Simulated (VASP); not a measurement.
Cr: single point with r2SCAN

The system is Cr.

```
CELL_PARAMETERS angstrom
2.31766 0.00000 0.00000
0.00000 2.31766 0.00000
0.00000 0.00000 2.31766
ATOMIC_POSITIONS crystal
Cr 0.00000 0.00000 0.00000
```

This isn't the form of Cr at room conditions, which is bcc.

```json
{"Program": "VASP 6.6.1", "Task": "single point", "Functional": "r2SCAN", "Potentials or basis": "VASP PAW PBE potentials, release 64 (Cr_pv)", "Cutoff": "550 eV", "k mesh": "13 × 13 × 13", "Occupations": "fermi-dirac, width 0.1 eV", "Spin": "no spin polarisation", "Dipole correction": "no", "Further INCAR settings": "ALGO = Normal; EDIFF = 1e-06; NBANDS = 12"}
```

| Property | Result |
| --- | --- |
| Pressure | 1.0 GPa |
| Band gap on the k mesh | zero (bands 6 and 7 overlap by 1.77 eV) |

Levels at points of the mesh, in eV from the Fermi level:
```tsv
k point	band 4	band 5	band 6	band 7	band 8	band 9
(0.00, 0.00, 0.00)	-8.02	-3.63	-3.63	2.77	2.77	2.77
```

Run time: 41 s on 1 thread of Intel Xeon 8481C (shared host), peak memory 0.13 GiB.

Caveat: the PAW data sets were made with another functional, which shifts forces and pressure a little; the run has no spin polarisation. Spin polarisation is off, so any magnetic state and its effect on volume and gap are missing.
